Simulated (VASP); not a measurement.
Set up this calculation in VASP 6.6.1, as the native input.

```
Task                    : single point
Functional              : PBE
Potentials or basis     : VASP PAW PBE potentials, release 64 (Mn_pv, S)
Cutoff                  : 400 eV
k mesh                  : 6 × 6 × 4
Occupations             : gaussian, width 0.05 eV
Spin                    : collinear spin, antiferromagnetic start
Starting moments        : [4.22, -4.22, 0.0, 0.0] μB
Dipole correction       : no
k mesh for the DOS      : 9 × 9 × 6
Occupations for the DOS : tetrahedron
Further INCAR settings  : ALGO = Normal; EDIFF = 1e-06
```

MnS:

```
Mn S
1.0
     0.00000    2.76555   -2.76555
     0.00000    2.76555    2.76555
     5.37728    0.00000    0.00000
Mn S
2 2
Direct
  0.00000 0.00000 0.00000
  0.50000 0.50000 0.50000
  0.00000 0.50000 0.25000
  0.50000 0.00000 0.75000
```

The input as run:

POSCAR

```
MnS
1.0
    0.0000000000      2.7655484668     -2.7655484668
    0.0000000000      2.7655484668      2.7655484668
    5.3772780428      0.0000000000      0.0000000000
Mn S
2 2
Direct
    0.0000000000      0.0000000000      0.0000000000
    0.5000000000      0.5000000000      0.5000000000
    0.0000000000      0.5000000000      0.2500000237
    0.5000000000      1.0000000000      0.7499999763
```

INCAR.step1

```
ALGO = Normal ; EDIFF = 1E-6
ENCUT = 400 ; GGA = PE
GGA_COMPAT = F ; ISIF = 2
ISMEAR = 0 ; ISPIN = 2
LASPH = T ; LCHARG = T
LMAXMIX = 4 ; LORBIT = 11
LREAL = F ; LWAVE = F
MAGMOM = 4.22 -4.22 0 0 ; NBANDS = 31
NEDOS = 2001 ; NELM = 200
PREC = Accurate ; SIGMA = 0.05
```

KPOINTS.step1

```
k-points
0
Gamma
  6 6 4
```

INCAR.step2

```
ALGO = Normal ; EDIFF = 1E-6
ENCUT = 400 ; GGA = PE
GGA_COMPAT = F ; ICHARG = 11
ISIF = 2 ; ISMEAR = -5
ISPIN = 2 ; LASPH = T
LCHARG = F ; LMAXMIX = 4
LORBIT = 11 ; LREAL = F
LWAVE = F ; MAGMOM = 4.22 -4.22 0 0
NEDOS = 1001 ; NELM = 200
PREC = Accurate ; SIGMA = 0.05
```

KPOINTS.step2

```
k-points
0
Gamma
  9 9 6
```

Potentials or basis: VASP PAW PBE potentials, release 64 (Mn_pv, S).

Command:

```sh
$ cat potpaw_PBE.64/Mn_pv/POTCAR potpaw_PBE.64/S/POTCAR > POTCAR
$ cp INCAR.step1 INCAR
$ cp KPOINTS.step1 KPOINTS
$ mpirun -np 1 vasp_std > vasp.out
$ cp INCAR.step2 INCAR
$ cp KPOINTS.step2 KPOINTS
$ mpirun -np 1 vasp_std > vasp.out
```

It gave:

- Net moment: 0.00 μB per cell
- Site moments: Mn +4.02, -4.02; S +0.00 μB
- Valence electrons inside the program's atomic spheres: Mn 11.46; S 3.76

Caveat: the antiferromagnetic order is the one typed at the start, and another may lie lower.

Run time: 99 s on 1 thread of Intel(R) Xeon(R) 6975P-C (Granite Rapids), on a shared host, peak memory 0.25 GiB.
